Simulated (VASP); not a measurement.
CuO, 4 atoms in the cell. The structure is cubic, space group F-43m (No. 216). Conventional cell: a = 4.450 Å, b = 4.450 Å, c = 4.450 Å, α = 90.00°, β = 90.00°, γ = 90.00°. Within 2.6 Å of Cu (site symmetry -43m) lie 4 O at 1.93 Å. Within 2.6 Å of O (site symmetry -43m) lie 4 Cu at 1.93 Å. 

* Program: VASP 6.6.1
* Task: single point
* Functional: r2SCAN
* Potentials or basis: VASP PAW PBE potentials, release 64 (Cu, O)
* Cutoff: 660 eV
* k mesh: 6 × 6 × 4
* Occupations: gaussian, width 0.025 eV
* Spin: collinear spin
* Starting moments: [0.5, 0.5, 0.0, 0.0] μB
* Dipole correction: no
* Further INCAR settings: ALGO = Normal; EDIFF = 1e-06; NBANDS = 29

Potentials or basis: VASP PAW PBE potentials, release 64 (Cu, O).

Launch:

```sh
$ cat potpaw_PBE.64/Cu/POTCAR potpaw_PBE.64/O/POTCAR > POTCAR
$ cp INCAR.step1 INCAR
$ mpirun -np 1 vasp_std > vasp.out
$ cp INCAR.step2 INCAR
$ mpirun -np 1 vasp_std > vasp.out
```

Hardware: 1 thread of Oxide Virtual Turin-like Processor, on a shared host.

Q: How long does it take, and how much memory?

A: Wall time 13 min on 1 thread of Oxide Virtual Turin-like Processor, with other jobs on the host, peak memory 0.22 GiB. Counts: k points 30.
